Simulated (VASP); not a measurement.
# F (Fd-3m) in VASP: further runs

F is run at these levels: PBE; tasks: single point.

Program: VASP 6.6.1. These are calculated values, not measurements. Logs are shortened: lines on timing, memory, paths and dates and some standing lists are left out, and cuts for length are marked.

### Step 1. The cell of the first run

Symmetry: Fd-3m, No. 227, cubic system. Conventional cell: a = 4.808 Å, b = 4.808 Å, c = 4.808 Å, α = 90.00°, β = 90.00°, γ = 90.00°. Within 2.8 Å of F (site symmetry -43m) lie 4 F at 2.08 Å.

### Step 2. Single point, PBE (volume scaled by 0.96)

File INCAR:

```
SYSTEM = F
ALGO = Normal ; EDIFF = 1E-6
ENCUT = 520 ; GGA = PE
ISIF = 2 ; ISMEAR = -1
LASPH = .True. ; LCHARG = .True.
LELF = .True. ; LREAL = .False.
LVHAR = .True. ; LWAVE = .False.
NBANDS = 14 ; NELM = 100
PREC = Accurate ; SIGMA = 0.05
```

File KPOINTS:

```
k-points
0
Gamma
  16 16 16
  0 0 0
```

File POSCAR:

```
F
1.0
    0.0000000000      2.4041430080      2.4041430080
    2.4041430080      0.0000000000      2.4041430080
    2.4041430080      2.4041430080      0.0000000000
F
2
Direct
    0.0000000000      0.0000000000      0.0000000000
    0.2500000000      0.2500000000      0.2500000000
```

Potentials or basis: VASP PAW PBE potentials, release 64 (F).

Launch:

```sh
cat potpaw_PBE.64/F/POTCAR > POTCAR
mpirun -np 1 vasp_std > vasp.out
```

OUTCAR:

```text
SYSTEM = F
   EDIFF = 1E-6
   ENCUT = 520
   GGA = PE
   ISIF = 2
   ISMEAR = -1
   LASPH = .True.
   LREAL = .False.
   NELM = 100
   PREC = Accurate

 ion  position               nearest neighbor table
   1  0.000  0.000  0.000-
   2  0.250  0.250  0.250-

  LATTYP: Found a face centered cubic cell.
 ALAT       =     4.8082860160

  Lattice vectors:

 A1 = (   0.0000000000,   2.4041430080,   2.4041430080)
 A2 = (   2.4041430080,   0.0000000000,   2.4041430080)
 A3 = (   2.4041430080,   2.4041430080,   0.0000000000)

Analysis of symmetry for initial positions (statically):
=====================================================================
 Subroutine PRICEL returns:
 Original cell was already a primitive cell.

 Routine SETGRP: Setting up the symmetry group for a
 face centered cubic supercell.

 Subroutine GETGRP returns: Found 48 space group operations
 (whereof 24 operations were pure point group operations)
 out of a pool of 48 trial point group operations.

The static configuration has the point symmetry T_d .
 The point group associated with its full space group is O_h .

Analysis of symmetry for dynamics (positions and initial velocities):
=====================================================================
 Subroutine PRICEL returns:
 Original cell was already a primitive cell.

 Routine SETGRP: Setting up the symmetry group for a
 face centered cubic supercell.

 Subroutine GETGRP returns: Found 48 space group operations
 (whereof 24 operations were pure point group operations)
 out of a pool of 48 trial point group operations.

The dynamic configuration has the point symmetry T_d .
 The point group associated with its full space group is O_h .

 Subroutine INISYM returns: Found 48 space group operations
 (whereof 24 operations are pure point group operations),
 and found     1 'primitive' translations

----------------------------------------------------------------------------------------

                                     Primitive cell

  volume of cell :      27.7914

  direct lattice vectors                    reciprocal lattice vectors
     0.000000000  2.404143008  2.404143008    -0.207974317  0.207974317  0.207974317
     2.404143008  0.000000000  2.404143008     0.207974317 -0.207974317  0.207974317
     2.404143008  2.404143008  0.000000000     0.207974317  0.207974317 -0.207974317

  length of vectors
     3.399971648  3.399971648  3.399971648     0.360222084  0.360222084  0.360222084

  position of ions in fractional coordinates (direct lattice)
     0.000000000  0.000000000  0.000000000
     0.250000000  0.250000000  0.250000000

  ion indices of the primitive-cell ions
   primitive index   ion index
                 1           1
                 2           2

----------------------------------------------------------------------------------------

 KPOINTS: k-points

Automatic generation of k-mesh.
 Grid dimensions read from file:
 generate k-points for:   16   16   16

 Generating k-lattice:

  Cartesian coordinates                     Fractional coordinates (reciprocal lattice)
    -0.012998395  0.012998395  0.012998395     0.062500000  0.000000000  0.000000000
     0.012998395 -0.012998395  0.012998395     0.000000000  0.062500000  0.000000000
     0.012998395  0.012998395 -0.012998395     0.000000000  0.000000000  0.062500000

  Length of vectors
     0.022513880  0.022513880  0.022513880

  Shift w.r.t. Gamma in fractional coordinates (k-lattice)
     0.000000000  0.000000000  0.000000000

 Subroutine IBZKPT returns following result:
 ===========================================

 Found    145 irreducible k-points:

 Following reciprocal coordinates:
            Coordinates               Weight
  0.000000  0.000000  0.000000      1.000000
  0.062500  0.000000  0.000000      8.000000
  0.125000  0.000000  0.000000      8.000000
  0.187500  0.000000  0.000000      8.000000
  0.250000  0.000000  0.000000      8.000000
  0.312500  0.000000  0.000000      8.000000
[... 16 lines left out ...]
 -0.125000  0.062500  0.000000     24.000000
 -0.062500  0.062500  0.000000     12.000000
 [... further k-points ...]
   k-points           NKPTS =    145   k-points in BZ     NKDIM =    145   number of bands    NBANDS=     14
   number of dos      NEDOS =    301   number of ions     NIONS =      2
   total plane-waves  NPLWV =  21952
   dimension x,y,z NGX =    28 NGY =   28 NGZ =   28
   dimension x,y,z NGXF=    56 NGYF=   56 NGZF=   56
   ions per type =               2
   NGX,Y,Z   is equivalent  to a cutoff of  13.69, 13.69, 13.69 a.u.
   NGXF,Y,Z  is equivalent  to a cutoff of  27.38, 27.38, 27.38 a.u.
 SYSTEM =  F
   PREC   = accura    normal or accurate (medium, high low for compatibility)
   ISTART =      0    job   : 0-new  1-cont  2-samecut
   ICHARG =      2    charge: 1-file 2-atom 10-const
   ISPIN  =      1    spin polarized calculation?
   LNONCOLLINEAR =      F non collinear calculations
   LSORBIT =      F    spin-orbit coupling
   LASPH  =      T    aspherical Exc in radial PAW
   ENCUT  =  520.0 eV  38.22 Ry    6.18 a.u.   6.32  6.32  6.32*2*pi/ulx,y,z
   NELM   =    100;   NELMIN=  2; NELMDL= -5     # of ELM steps
   EDIFF  = 0.1E-05   stopping-criterion for ELM
   LREAL  =      F    real-space projection
   EDIFFG = 0.1E-04   stopping-criterion for IOM
   NSW    =      0    number of steps for IOM
   IBRION =     -1    ionic relax: 0-MD 1-quasi-New 2-CG
   NFREE  =      0    steps in history (QN), initial steepest desc. (CG)
   ISIF   =      2    stress and relaxation
   ISYM   =      2    0-nonsym 1-usesym 2-fastsym
   POTIM  = 0.5000    time-step for ionic-motion
   TEBEG  =    0.0;   TEEND  =   0.0 temperature during run
   PSTRESS=    0.0 pullay stress
   NELECT =      14.0000    total number of electrons
   NUPDOWN=      -1.0000    fix difference up-down
   EMIN   =  10.00;   EMAX   =-10.00  energy-range for DOS
   EFERMI =   0.00;   METHOD = LEGACY
   ISMEAR =    -1;   SIGMA  =   0.05  broadening in eV -4-tet -1-fermi 0-gaus
   EFERMI_NEDOS =   21; number of points for ismear=-14 and -15
   IALGO  =     38    algorithm
   IMIX   =      4    mixing-type and parameters
     AMIX     =   0.40;   BMIX     =  1.00
     AMIX_MAG =   1.60;   BMIX_MAG =  1.00
  volume/ion in A,a.u.               =      13.90        93.77
  Fermi-wavevector in a.u.,A,eV,Ry     =   1.302608  2.461573 23.086212  1.696789
  Thomas-Fermi vector in A             =   2.433665
   LORBIT       =      0    0 simple, 1 ext, 2 COOP (PROOUT), +10 PAW based schemes
   GGA     = PE    functional components
   LHFCALC =     F    Hartree Fock is set to
   AEXX    =    0.0000 exact exchange contribution
   IVDW    =     0    specifies the selected vdW correction
   LEPSILON=     F    determine dielectric tensor
   LRPA    =     F    only Hartree local field effects (RPA)
 non-spin polarized calculation
  energy-cutoff  :      520.00
  volume of cell :       27.79
 maximum number of plane-waves:       763
 NGX is ok and might be reduce to    28
   NGX = 13   NGY = 13   NGZ = 13

 number of electron      13.9999998 magnetization

 Free energy of the ion-electron system (eV)
  ---------------------------------------------------
  ext. energy  EPLUGINS =         0.00000000
  ---------------------------------------------------
  free energy    TOTEN  =        -1.92311777 eV

  energy without entropy =       -1.87344505  energy(sigma->0) =       -1.89828141

 E-fermi :  -4.6268     XC(G=0):  -8.2977

 val. band max:       -4.6281887124   @ k =  -0.1875   0.2500   0.0625
 cond. band min:      -4.6250468108   @ k =   0.3750   0.3125   0.0625
 fundamental gap:      0.0031419016
 Fermi energy:        -4.6268378063

 k-point     1 :       0.0000    0.0000    0.0000
  band No.  band energies     occupation
      1     -26.8311      2.00000
      2     -23.8021      2.00000
      3      -7.2510      2.00000
      4      -7.2510      2.00000
      5      -7.2510      2.00000
      6      -5.3825      2.00000
      7      -5.3824      2.00000
      8      -5.3824      2.00000
      9       5.4029      0.00000
     10      19.8696      0.00000
     11      19.8696      0.00000
     12      19.8696      0.00000
     13      21.1057      0.00000
     14      21.1057      0.00000

 k-point     2 :       0.0625    0.0000    0.0000
  band No.  band energies     occupation
      1     -26.8112      2.00000
      2     -23.8260      2.00000
      3      -7.2795      2.00000
      4      -7.2745      2.00000
      5      -7.2744      2.00000
      6      -5.3752      2.00000
      7      -5.3582      2.00000
      8      -5.3582      2.00000
      9       5.5063      0.00000
     10      19.0938      0.00000
     11      19.4445      0.00000
     12      19.4445      0.00000
     13      21.3111      0.00000
     14      21.3111      0.00000

 k-point     3 :       0.1250    0.0000    0.0000
  band No.  band energies     occupation
      1     -26.7507      2.00000
      2     -23.8962      2.00000
      3      -7.3651      2.00000
      4      -7.3381      2.00000
      5      -7.3381      2.00000
      6      -5.3467      2.00000
      7      -5.2923      2.00000
      8      -5.2923      2.00000
      9       5.8050      0.00000
     10      17.7774      0.00000
     11      18.7840      0.00000
     12      18.7840      0.00000
     13      21.4344      0.00000
     14      21.4719      0.00000

 k-point     4 :       0.1875    0.0000    0.0000
  band No.  band energies     occupation
      1     -26.6544      2.00000
      2     -24.0072      2.00000
      3      -7.5017      2.00000
      4      -7.4258      2.00000
      5      -7.4258      2.00000
      6      -5.2861      2.00000
      7      -5.2014      1.99998
      8      -5.2013      1.99998
      9       6.2683      0.00000
     10      16.4198      0.00000
     11      18.1848      0.00000
     12      18.1848      0.00000
     13      21.3032      0.00000
     14      21.7081      0.00000

 k-point     5 :       0.2500    0.0000    0.0000
  band No.  band energies     occupation
      1     -26.5292      2.00000
      2     -24.1489      2.00000
      3      -7.6705      2.00000
      4      -7.5203      2.00000
      5      -7.5203      2.00000
      6      -5.1938      1.99998
      7      -5.1036      1.99986
      8      -5.1036      1.99986
      9       6.8565      0.00000
     10      15.1060      0.00000
     11      17.6922      0.00000
[... 276 lines left out ...]
 k-point    22 :      -0.1875    0.0625    0.0000
  band No.  band energies     occupation
      1     -26.5978      2.00000
      2     -24.0713      2.00000
      3      -7.6661      2.00000
      4      -7.4244      2.00000
      5      -7.4136      2.00000
      6      -5.3306      2.00000
      7      -5.1973      1.99998
      8      -5.0448      1.99953
      9       6.5283      0.00000
     10      15.8244      0.00000
     11      17.7812      0.00000
     12      17.9876      0.00000
     13      21.5465      0.00000
     14      21.7585      0.00000

 k-point    23 :      -0.1250    0.0625    0.0000
  band No.  band energies     occupation
      1     -26.7046      2.00000
      2     -23.9497      2.00000
      3      -7.5039      2.00000
      4      -7.3410      2.00000
      5      -7.3401      2.00000
      6      -5.3780      2.00000
      7      -5.2847      2.00000
      8      -5.1604      1.99995
      9       6.0266      0.00000
     10      17.0558      0.00000
     11      18.2944      0.00000
     12      18.6062      0.00000
     13      21.5361      0.00000
     14      21.5437      0.00000

 k-point    24 :      -0.0625    0.0625    0.0000
  band No.  band energies     occupation
      1     -26.7771      2.00000
      2     -23.8654      2.00000
      3      -7.3697      2.00000
      4      -7.2906      2.00000
      5      -7.2862      2.00000
      6      -5.3896      2.00000
      7      -5.3434      2.00000
      8      -5.2709      1.99999
      9       5.6746      0.00000
     10      18.2190      0.00000
     11      18.8885      0.00000
     12      19.2364      0.00000
     13      21.3593      0.00000
     14      21.4065      0.00000

 [... further k-points ...]

------------------------ aborting loop because EDIFF is reached ----------------------------------------

  FORCE on cell =-STRESS in cart. coord.  units (eV):
  Direction    XX          YY          ZZ          XY          YZ          ZX
  --------------------------------------------------------------------------------------
  -------------------------------------------------------------------------------------
  Total        0.2114692      0.2114692      0.2114692     -0.0000000     -0.0000000      0.0000000
  in kB       12.1912109     12.1912109     12.1912109     -0.0000000     -0.0000000      0.0000000
  external PRESSURE =      12.1912109 kB  Pullay stress =       0.0000000 kB

 VOLUME and BASIS-vectors are now :
 -----------------------------------------------------------------------------
  energy-cutoff  :      520.00
  volume of cell :       27.79
      direct lattice vectors                 reciprocal lattice vectors
     0.000000000  2.404143008  2.404143008    -0.207974317  0.207974317  0.207974317
     2.404143008  0.000000000  2.404143008     0.207974317 -0.207974317  0.207974317
     2.404143008  2.404143008  0.000000000     0.207974317  0.207974317 -0.207974317

 POSITION                                       TOTAL-FORCE (eV/Angst)
 -----------------------------------------------------------------------------------
      0.00000      0.00000      0.00000         0.000000      0.000000      0.000000
      1.20207      1.20207      1.20207        -0.000000     -0.000000     -0.000000
 -----------------------------------------------------------------------------------
    total drift:                                0.000000      0.000000      0.000000

  FREE ENERGIE OF THE ION-ELECTRON SYSTEM (eV)
  ---------------------------------------------------
  free  energy   TOTEN  =        -1.9231177661 eV

  energy  without entropy=       -1.8734450533  energy(sigma->0) =       -1.89828141
```

Run time: 44 s. Hardware: 1 thread of AMD EPYC 7R43 (Zen 3), shared host; peak memory 0.14 GiB.

Results:

```yaml
Free_energy: -1.9231 eV
Pressure: 1.2 GPa
Band_gap_on_the_k_mesh: zero (band 7 reaches -4.35 eV, above the bottom of band 8 at -5.38 eV)
```

### Step 3. Single point, PBE (volume scaled by 0.98)

File INCAR:

```
PREC     = Accurate       # precision mode
ENCUT    = 520            # plane-wave cutoff, eV
EDIFF    = 1E-7           # SCF threshold, eV
ISMEAR   = -1             # smearing method
SIGMA    = 0.05           # smearing width, eV
LREAL    = F              # projectors in reciprocal space
LASPH    = T              # aspherical terms in the spheres
NELM     = 80             # most SCF steps
ALGO     = Normal         # electronic algorithm
ISIF     = 2              # what is computed and relaxed
LWAVE    = F              # write WAVECAR
LCHARG   = F              # write CHGCAR
GGA      = PE             # functional
NBANDS   = 14             # bands
```

File KPOINTS:

```
Automatic mesh
0
Gamma
  16 16 16
```

File POSCAR:

```
F
1.0
    0.0000000000      2.4207238285      2.4207238285
    2.4207238285      0.0000000000      2.4207238285
    2.4207238285      2.4207238285      0.0000000000
F
2
Direct
    0.0000000000      0.0000000000      0.0000000000
    0.2500000000      0.2500000000      0.2500000000
```

Potentials or basis: VASP PAW PBE potentials, release 64 (F).

Launch:

```sh
cat potpaw_PBE.64/F/POTCAR > POTCAR
mpirun -np 1 vasp_std > vasp.out
```

Wall time 44 s (1 thread of AMD EPYC 7R43 (Zen 3), shared host); peak memory 0.14 GiB.

It converged, with:

```yaml
Free_energy: -1.9277 eV
Pressure: 0.3 GPa
Band_gap_on_the_k_mesh: zero (band 7 reaches -4.52 eV, above the bottom of band 8 at -5.52 eV)
```

Levels at points of the mesh, in eV from the Fermi level:
```csv
k point,band 3,band 4,band 5,band 6,band 7,band 8,band 9,band 10,band 11,band 12
"(0.00, 0.00, 0.00)",-2.55,-2.55,-2.55,-0.73,-0.73,-0.73,10.01,24.36,24.36,24.36
"(0.50, 0.00, 0.00)",-3.39,-3.02,-3.02,-0.26,-0.25,-0.25,13.87,15.91,21.37,21.37
"(0.50, 0.50, 0.00)",-3.55,-3.55,-1.85,-1.85,0.27,0.27,14.81,14.81,22.28,22.28
```
